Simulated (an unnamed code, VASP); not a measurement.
# One calculation of Li2Se, two programs

POSCAR

```
Li2Se
1.0
    0.0000000000      2.8438450045      2.8438450045
    2.8438450045      0.0000000000      2.8438450045
    2.8438450045      2.8438450045      0.0000000000
Se Li
1 2
Direct
    0.0000000000      0.0000000000      0.0000000000
    0.2500000000      0.2500000000      0.2500000000
    0.7500000000      0.7500000000      0.7500000000
```

File INCAR.step1:

```
SYSTEM = Li2Se
ALGO     = Normal         ! electronic algorithm
EDIFF    = 1E-5           ! SCF threshold, eV
ENCUT    = 830            ! plane-wave cutoff, eV
GGA      = PE             ! functional
GGA_COMPAT= .False.      
ISMEAR   = 0              ! smearing method
LASPH    = .True.         ! aspherical terms in the spheres
LCHARG   = .False.        ! write CHGCAR
LREAL    = .False.        ! projectors in reciprocal space
LWAVE    = .True.         ! write WAVECAR
NBANDS   = 13             ! bands
NELM     = 120            ! most SCF steps
PREC     = Accurate       ! precision mode
SIGMA    = 0.01           ! smearing width, eV
```

Contents of INCAR.step2:

```
SYSTEM = Li2Se
ALGO     = Normal         ! electronic algorithm
EDIFF    = 1E-6           ! SCF threshold, eV
ENCUT    = 830            ! plane-wave cutoff, eV
GGA_COMPAT= .False.      
ISIF     = 2              ! what is computed and relaxed
ISMEAR   = 0              ! smearing method
ISTART   = 1            
LASPH    = .True.         ! aspherical terms in the spheres
LCHARG   = .False.        ! write CHGCAR
LMIXTAU  = .True.       
LREAL    = .False.        ! projectors in reciprocal space
LWAVE    = .False.        ! write WAVECAR
METAGGA  = R2SCAN         ! meta-GGA
NBANDS   = 13             ! bands
NELM     = 120            ! most SCF steps
PREC     = Accurate       ! precision mode
SIGMA    = 0.01           ! smearing width, eV
```

Contents of KPOINTS:

```
k-points
0
Gamma
  8 8 8
  0 0 0
```

Input for the unnamed code:

```yaml
crystal:
  lattice:
    - [0.0, 2.8438450045, 2.8438450045]
    - [2.8438450045, 0.0, 2.8438450045]
    - [2.8438450045, 2.8438450045, 0.0]
  atoms:
    - { symbol: Se, position: [0.0, 0.0, 0.0] }
    - { symbol: Li, position: [0.25, 0.25, 0.25] }
    - { symbol: Li, position: [0.75, 0.75, 0.75] }
kpoints:
  mp_grid: { grid: [8, 8, 8] }
  band_path:
    path:
      - [0.0, 0.0, 0.0]
      - [0.5, 0.0, 0.5]
      - [0.625, 0.25, 0.625]
      - [0.375, 0.375, 0.75]
      - [0.5, 0.5, 0.5]
      - [0.5, 0.25, 0.75]
      - [0.0, 0.5, 0.5]
    npoints: 1
hamiltonian:
  xc: r2scan
scf:
  occupations: { method: fixed }
  n_extra_bands: 4
output:
  forces: true
  stress: true
  eigenvalues: true
```

Change from the starting cell: hydrostatic strain -5.0%.

Alike in both runs: task single point; functional r2SCAN; k mesh 8 × 8 × 8; no spin polarisation.

```csv
,VASP,unnamed code
version,VASP 6.6.1,unnamed code
potentials or method,"VASP PAW PBE potentials, release 64 (Se, Li_sv)","plane waves, PAW"
plane-wave cutoff (eV),830,500
occupations,"gaussian, width 0.01 eV",fixed
valence electrons in the cell,12,22
```

The unnamed code gave:

```
gap on the k mesh at the Fermi level (eV) : 3.33
pressure (GPa)                            : 7.3
```

Problem. Estimate VASP's values.

Solution. gap on the k mesh at the Fermi level (eV): 3.31; pressure (GPa): 6.9.

VASP's potentials were made for PBE, not for r2SCAN. VASP's potentials hold 12 valence electrons a cell and the unnamed code's 22, so a difference there can come from the potentials and not from the codes.

Time and hardware:

- unnamed code: 2.1 s of wall time on 2 threads of an Arm Neoverse V1, started by `dft run input.yaml --threads 2 --pin off --max-ram 2211MiB --backend cpu --events-out ev --progress --plain --runs-dir out`.

Each time is that of a single run on a shared host, so it is rough. A run may also have computed things that aren't shown. The unnamed code was a development build. These times show the scale of the cost.
